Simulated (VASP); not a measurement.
Set up this calculation in VASP 6.6.1, as the native input.

* Task: electric field gradients
* Functional: PBE
* Potentials or basis: VASP PAW PBE potentials, release 64 (N)
* Cutoff: 520 eV
* k mesh: 4 × 4 × 4
* Occupations: fermi-dirac, width 0.01 eV
* Spin: no spin polarisation
* Dipole correction: no
* Further INCAR settings: ALGO = Normal; EDIFF = 1e-08; NBANDS = 18

The structure of N lies in POSCAR:

```
N
1.0
    5.6490000000      0.0000000000      0.0000000000
    0.0000000000      5.6490000000      0.0000000000
    0.0000000000      0.0000000000      5.6490000000
N
4
Direct
    0.0300000000      0.0300000000      0.0300000000
    0.4700000000      0.9700000000      0.5300000000
    0.5300000000      0.4700000000      0.9700000000
    0.9700000000      0.5300000000      0.4700000000
```

One way to write it, as run:

INCAR

```
SYSTEM = N
ALGO = Normal
EDIFF = 1E-8
ENCUT = 520
GGA = PE
GGA_COMPAT = .FALSE.
ISIF = 2
ISMEAR = -1
LASPH = .TRUE.
LCHARG = .FALSE.
LEFG = .TRUE.
LREAL = .FALSE.
LWAVE = .FALSE.
NBANDS = 18
NELM = 120
PREC = Accurate
SIGMA = 0.01
```

KPOINTS

```
k-points
0
G
  4 4 4
  0 0 0
```

Potentials or basis: VASP PAW PBE potentials, release 64 (N).

Run with:

```console
$ cat potpaw_PBE.64/N/POTCAR > POTCAR
$ mpirun -np 1 vasp_std > vasp.out
```

It gave:

| Quantity | Value |
| --- | --- |
| Pressure | -4.0 GPa |
| Largest force | 0.384 eV/Å |
| Band gap on the k mesh | zero (bands 10 and 11 overlap by 0.16 eV) |
| Largest electric field gradient by atom | N -6.8 V/Å² |

Caveat: the cell stands under tension; the nearest neighbours stand farther apart than a usual bond; without QUAD_EFG the Cq values of the log hold for a quadrupole moment of 1 mb, not for the nuclei.

Wall time 30 s on 1 thread of Intel(R) Xeon(R) Platinum 8259CL CPU @ 2.50GHz (Skylake/Cascade Lake), with other jobs on the host, peak memory 0.25 GiB.
